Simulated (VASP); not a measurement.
A run of VASP 6.6.1 is set up as follows.

File INCAR:

```
SYSTEM = NbInO4
PREC = Accurate
ENCUT = 520
EDIFF = 1E-7
ISMEAR = 1
SIGMA = 0.15
LREAL = .FALSE.
LASPH = .TRUE.
NELM = 100
ALGO = Normal
ISIF = 2
LWAVE = .FALSE.
LCHARG = .TRUE.
GGA = PE
LELF = .TRUE.
LVHAR = .TRUE.
NBANDS = 62
```

The input KPOINTS:

```
Automatic mesh
0
G
  3 3 3
  0 0 0
```

POSCAR

```
NbInO4
1.0
    6.2305010000     -0.4411670000      0.9803550000
    0.2154670000      4.4824000000     -0.9865440000
   -0.3914260000     -0.4764020000      5.2386360000
In Nb O
2 2 8
Direct
    0.5543921924      0.4344785473      0.7519911760
    0.8778497273      0.5882286710      0.4005647838
    0.3050154089      0.8257974421      0.5357255458
    0.0739163457      0.9942286152      0.1034712120
    0.0594024784      0.5673295503      0.7520425254
    0.3300864931      0.2442113139      0.4510193613
    0.8409280403      0.2663858350      0.9448410499
    0.6809717736      0.1666319509      0.2289679352
    0.3063049502      0.4841632768      0.1200495294
    0.8462805467      0.1048204950      0.4625092610
    0.6453595089      0.8462308188      0.7168120701
    0.4099197307     -0.0115590962      0.9660464261
```

Potentials or basis: VASP PAW PBE potentials, release 64 (In_d, Nb_sv, O).

Command:

```console
$ cat potpaw_PBE.64/In_d/POTCAR potpaw_PBE.64/Nb_sv/POTCAR potpaw_PBE.64/O/POTCAR > POTCAR
$ mpirun -np 1 vasp_std > vasp.out
```

Task: Estimate the largest force.

Result: 7.016 eV/Å.

Task: What does it give for the band gap on the k mesh?

Result: Zero (bands 50 and 51 overlap by 0.14 eV).

Task: What does it give for the pressure?

Result: -1.6 GPa.

Stress tensor (GPa, compression positive):
```
 1.88 -1.17 -7.03
-1.17 -3.31 -4.69
-7.03 -4.69 -3.39
```

Caveat: the k points lie up to 0.48 Å⁻¹ apart; spin-orbit coupling is left out, which moves the levels of the heavy elements.

The PBE single point behind this (12 atoms in its input) took 3.3 min on one MPI rank of Intel Xeon Platinum 8259CL (Skylake/Cascade Lake). The host was shared, so the time is rough.
